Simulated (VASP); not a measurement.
# GaAs (F-43m) in VASP: single point with LDA

Aim: the single point of GaAs with LDA.

Everything below comes from runs of VASP 6.6.1. Logs are shortened: lines on timing, memory, paths and dates and some standing lists are left out, and cuts for length are marked.

## Step 1: The cell of the first run

Symmetry: F-43m, No. 216, cubic system. Conventional cell: a = 5.603 Å, b = 5.603 Å, c = 5.603 Å, α = 90.00°, β = 90.00°, γ = 90.00°. Within 3.2 Å of Ga (site symmetry -43m) lie 4 As at 2.43 Å. Within 3.2 Å of As (site symmetry -43m) lie 4 Ga at 2.43 Å.

## Step 2: Single point, LDA

INCAR reads:

```
SYSTEM = GaAs
PREC = Accurate
ENCUT = 500
EDIFF = 1E-6
ISMEAR = 0
SIGMA = 0.02
LREAL = Auto
LASPH = .True.
NELM = 120
ALGO = Normal
ISIF = 2
LWAVE = .False.
LCHARG = .False.
GGA = CA
NBANDS = 276
GGA_COMPAT = .False.
KPAR = 2
NCORE = 2
```

KPOINTS reads:

```
regular mesh
0
Gamma
  2 2 2
  0 0 0
```

POSCAR reads:

```
GaAs
1.0
    8.4050723565      0.0000000000      8.4050723565
    8.4050723565      8.4050723565      0.0000000000
    0.0000000000      8.4050723565      8.4050723565
Ga As
27 27
Direct
    0.0000000000      0.0000000000      0.0000000000
    0.0000000000      0.3333333333      0.0000000000
    0.0000000000      0.6666666667      0.0000000000
    0.3333333333      0.0000000000      0.0000000000
    0.3333333333      0.3333333333      0.0000000000
    0.3333333333      0.6666666667      0.0000000000
    0.6666666667      0.0000000000      0.0000000000
    0.6666666667      0.3333333333      0.0000000000
    0.6666666667      0.6666666667      0.0000000000
    0.0000000000      0.0000000000      0.3333333333
    0.0000000000      0.3333333333      0.3333333333
    0.0000000000      0.6666666667      0.3333333333
    0.3333333333      0.0000000000      0.3333333333
    0.3333333333      0.3333333333      0.3333333333
    0.3333333333      0.6666666667      0.3333333333
    0.6666666667      0.0000000000      0.3333333333
    0.6666666667      0.3333333333      0.3333333333
    0.6666666667      0.6666666667      0.3333333333
    0.0000000000      0.0000000000      0.6666666667
    0.0000000000      0.3333333333      0.6666666667
    0.0000000000      0.6666666667      0.6666666667
    0.3333333333      0.0000000000      0.6666666667
    0.3333333333      0.3333333333      0.6666666667
    0.3333333333      0.6666666667      0.6666666667
    0.6666666667      0.0000000000      0.6666666667
    0.6666666667      0.3333333333      0.6666666667
    0.6666666667      0.6666666667      0.6666666667
    0.2500000000      0.2500000000      0.2500000000
    0.2500000000      0.5833333333      0.2500000000
    0.2500000000      0.9166666667      0.2500000000
    0.5833333333      0.2500000000      0.2500000000
    0.5833333333      0.5833333333      0.2500000000
    0.5833333333      0.9166666667      0.2500000000
    0.9166666667      0.2500000000      0.2500000000
    0.9166666667      0.5833333333      0.2500000000
    0.9166666667      0.9166666667      0.2500000000
    0.2500000000      0.2500000000      0.5833333333
    0.2500000000      0.5833333333      0.5833333333
    0.2500000000      0.9166666667      0.5833333333
    0.5833333333      0.2500000000      0.5833333333
    0.5833333333      0.5833333333      0.5833333333
    0.5833333333      0.9166666667      0.5833333333
    0.9166666667      0.2500000000      0.5833333333
    0.9166666667      0.5833333333      0.5833333333
    0.9166666667      0.9166666667      0.5833333333
    0.2500000000      0.2500000000      0.9166666667
    0.2500000000      0.5833333333      0.9166666667
    0.2500000000      0.9166666667      0.9166666667
    0.5833333333      0.2500000000      0.9166666667
    0.5833333333      0.5833333333      0.9166666667
    0.5833333333      0.9166666667      0.9166666667
    0.9166666667      0.2500000000      0.9166666667
    0.9166666667      0.5833333333      0.9166666667
    0.9166666667      0.9166666667      0.9166666667
```

Potentials or basis: VASP PAW LDA potentials, release 64 (Ga_d, As).

Run with:

```
$ cat potpaw_LDA.64/Ga_d/POTCAR potpaw_LDA.64/As/POTCAR > POTCAR
$ mpirun -np 4 vasp_std > vasp.out
```

OUTCAR:

```text
SYSTEM = GaAs
   PREC = Accurate
   ENCUT = 500
   EDIFF = 1E-6
   ISMEAR = 0
   LREAL = Auto
   LASPH = .True.
   NELM = 120
   ISIF = 2
   GGA = CA

 ion  position               nearest neighbor table
   1  0.000  0.000  0.000-  54 2.43  48 2.43  52 2.43  36 2.43
   2  0.000  0.333  0.000-  52 2.43  46 2.43  34 2.43  53 2.43
   3  0.000  0.667  0.000-  35 2.43  47 2.43  53 2.43  54 2.43
   4  0.333  0.000  0.000-  48 2.43  46 2.43  30 2.43  51 2.43
   5  0.333  0.333  0.000-  46 2.43  28 2.43  47 2.43  49 2.43
   6  0.333  0.667  0.000-  29 2.43  47 2.43  48 2.43  50 2.43
[... 54 lines left out ...]
 A1 = (   8.4050723565,   0.0000000000,   8.4050723565)
 A2 = (   8.4050723565,   8.4050723565,   0.0000000000)
 A3 = (   0.0000000000,   8.4050723565,   8.4050723565)

Analysis of symmetry for initial positions (statically):
=====================================================================
 Subroutine PRICEL returns following result:

  LATTYP: Found a face centered cubic cell.
 ALAT       =     5.6033815704

  Lattice vectors:

 A1 = (   2.8016907852,   0.0000000000,   2.8016907852)
 A2 = (   2.8016907852,   2.8016907852,   0.0000000000)
 A3 = (   0.0000000000,   2.8016907852,   2.8016907852)

  27 primitive cells build up your supercell.

 Routine SETGRP: Setting up the symmetry group for a
 face centered cubic supercell.

 Subroutine GETGRP returns: Found 24 space group operations
 (whereof 24 operations were pure point group operations)
 out of a pool of 48 trial point group operations.

The static configuration has the point symmetry T_d .

Analysis of symmetry for dynamics (positions and initial velocities):
=====================================================================
 Subroutine PRICEL returns following result:

  LATTYP: Found a face centered cubic cell.
 ALAT       =     5.6033815704

  Lattice vectors:

 A1 = (   2.8016907852,   0.0000000000,   2.8016907852)
 A2 = (   2.8016907852,   2.8016907852,   0.0000000000)
 A3 = (   0.0000000000,   2.8016907852,   2.8016907852)

  27 primitive cells build up your supercell.

 Routine SETGRP: Setting up the symmetry group for a
 face centered cubic supercell.

 Subroutine GETGRP returns: Found 24 space group operations
 (whereof 24 operations were pure point group operations)
 out of a pool of 48 trial point group operations.

The dynamic configuration has the point symmetry T_d .

 Subroutine INISYM returns: Found 24 space group operations
 (whereof 24 operations are pure point group operations),
 and found    27 'primitive' translations

[... 80 lines left out ...]
   POTIM  = 0.5000    time-step for ionic-motion
   TEBEG  =    0.0;   TEEND  =   0.0 temperature during run
   PSTRESS=    0.0 pullay stress
   NELECT =     486.0000    total number of electrons
   NUPDOWN=      -1.0000    fix difference up-down
   EMIN   =  10.00;   EMAX   =-10.00  energy-range for DOS
   EFERMI =   0.00;   METHOD = LEGACY
   ISMEAR =     0;   SIGMA  =   0.02  broadening in eV -4-tet -1-fermi 0-gaus
   EFERMI_NEDOS =   21; number of points for ismear=-14 and -15
   IALGO  =     38    algorithm
   IMIX   =      4    mixing-type and parameters
     AMIX     =   0.40;   BMIX     =  1.00
     AMIX_MAG =   1.60;   BMIX_MAG =  1.00
  volume/ion in A,a.u.               =      21.99       148.41
  Fermi-wavevector in a.u.,A,eV,Ry     =   1.215445  2.296859 20.099990  1.477308
  Thomas-Fermi vector in A             =   2.350832
   LORBIT       =      0    0 simple, 1 ext, 2 COOP (PROOUT), +10 PAW based schemes
   GGA     = CA    functional components
   LHFCALC =     F    Hartree Fock is set to
   AEXX    =    0.0000 exact exchange contribution
   IVDW    =     0    specifies the selected vdW correction
   LEPSILON=     F    determine dielectric tensor
   LRPA    =     F    only Hartree local field effects (RPA)
 non-spin polarized calculation
 Gauss-broadening in eV      SIGMA  =   0.02
  energy-cutoff  :      500.00
  volume of cell :     1187.56
 maximum number of plane-waves:     30347
 NGX is ok and might be reduce to    90

 number of electron     486.0000343 magnetization

 Free energy of the ion-electron system (eV)
  ---------------------------------------------------
  ext. energy  EPLUGINS =         0.00000000
  ---------------------------------------------------
  free energy    TOTEN  =      -259.64039704 eV

  energy without entropy =     -259.64039704  energy(sigma->0) =     -259.64039704

 E-fermi :   4.1874     XC(G=0): -10.0284

 val. band max:        4.0702285398   @ k =   0.0000   0.0000   0.0000
 cond. band min:       4.6013882243   @ k =   0.0000   0.0000   0.0000
 fundamental gap:      0.5311596845
 Fermi energy:         4.1873672610

 k-point     1 :       0.0000    0.0000    0.0000
  band No.  band energies     occupation
      1     -11.0209      2.00000
      2     -11.0209      2.00000
      3     -11.0209      2.00000
      4     -11.0209      2.00000
      5     -11.0209      2.00000
      6     -11.0209      2.00000
[... 763 lines left out ...]
    254       6.5191      0.00000
    255       6.5191      0.00000
 [bands above 255 left out]

------------------------ aborting loop because EDIFF is reached ----------------------------------------

  FORCE on cell =-STRESS in cart. coord.  units (eV):
  Direction    XX          YY          ZZ          XY          YZ          ZX
  --------------------------------------------------------------------------------------
  -------------------------------------------------------------------------------------
  Total        2.1516807      2.1516807      2.1516807     -0.0000000     -0.0000000      0.0000000
  in kB        2.9029132      2.9029132      2.9029132     -0.0000000     -0.0000000      0.0000000
  external PRESSURE =       2.9029132 kB  Pullay stress =       0.0000000 kB

 VOLUME and BASIS-vectors are now :
 -----------------------------------------------------------------------------
  energy-cutoff  :      500.00
  volume of cell :     1187.56
      direct lattice vectors                 reciprocal lattice vectors
     8.405072356  0.000000000  8.405072356     0.059487888 -0.059487888  0.059487888
     8.405072356  8.405072356  0.000000000     0.059487888  0.059487888 -0.059487888
     0.000000000  8.405072356  8.405072356    -0.059487888  0.059487888  0.059487888

 POSITION                                       TOTAL-FORCE (eV/Angst)
 -----------------------------------------------------------------------------------
      0.00000      0.00000      0.00000         0.000000      0.000000      0.000000
      2.80169      2.80169      0.00000         0.000000      0.000000      0.000000
      5.60338      5.60338      0.00000         0.000000      0.000000      0.000000
      2.80169      0.00000      2.80169         0.000000      0.000000      0.000000
      5.60338      2.80169      2.80169         0.000000      0.000000      0.000000
      8.40507      5.60338      2.80169         0.000000      0.000000      0.000000
[... 46 lines left out ...]
     12.60761     12.60761     15.40930        -0.000000     -0.000000     -0.000000
     15.40930     15.40930     15.40930        -0.000000     -0.000000     -0.000000
 -----------------------------------------------------------------------------------
    total drift:                                0.000011      0.000014      0.000014

  FREE ENERGIE OF THE ION-ELECTRON SYSTEM (eV)
  ---------------------------------------------------
  free  energy   TOTEN  =      -259.6403970426 eV

  energy  without entropy=     -259.6403970426  energy(sigma->0) =     -259.64039704
```

It took 25 min on 4 MPI ranks of Oxide Virtual Turin-like, shared host; peak memory 0.71 GiB.

What came out:

```
Free energy            : -259.6404 eV
Pressure               : 0.3 GPa
Band gap on the k mesh : 0.53 eV
```

Caveat: semilocal functionals underestimate gaps, and a narrow one can read as zero.
